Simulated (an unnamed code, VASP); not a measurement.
# Two plane-wave programs on AlB2N3

```
Al B N
1.0
    -1.53942    1.53942    6.53119
     1.53942   -1.53942    6.53119
     1.53942    1.53942   -6.53119
Al B N
1 2 3
Direct
  0.50000 0.50000 0.00000
  0.83333 0.83333 0.00000
  0.16667 0.16667 0.00000
  0.00000 0.00000 0.00000
  0.66667 0.66667 0.00000
  0.33333 0.33333 0.00000
```

Alike in both runs: task relaxation of cell and atoms; functional PBE; k mesh 8 × 8 × 8; occupations gaussian, width 0.1 eV; no spin polarisation.

|  | VASP | unnamed code |
| --- | --- | --- |
| version | VASP 6.6.1 | unnamed code |
| potentials or method | VASP PAW PBE potentials, release 64 (Al, B, N), cutoff 600 eV | scalar-relativistic, plane waves, PAW |
| valence electrons in the cell | 24 | 24 |

|  | VASP | unnamed code | unnamed code less VASP |
| --- | --- | --- | --- |
| gap on the k mesh at the Fermi level, each at its own relaxed structure (eV) | 0.88 | 0.89 | +0.013 |
| relaxed volume (Å³/atom) | 6.69 | 6.69 | +0.002 |
| relaxed cell length with the largest relative difference (Å) | 5.792 | 5.785 | -0.0073 |

Noted on VASP's run: the volume moved by over 15 %.

Run times:

- unnamed code: 44 s of wall time on 1 thread of an Arm Neoverse V1, started by `dft run input.yaml --threads 1 --pin off --max-ram 2560MiB --backend cpu --events-out ev --progress --plain --runs-dir out`.

Each run was timed once on a shared host, so it is rough. The unnamed code's time covers its whole relaxation, of 11 steps. The unnamed code was a development build. These times show the scale of the cost.
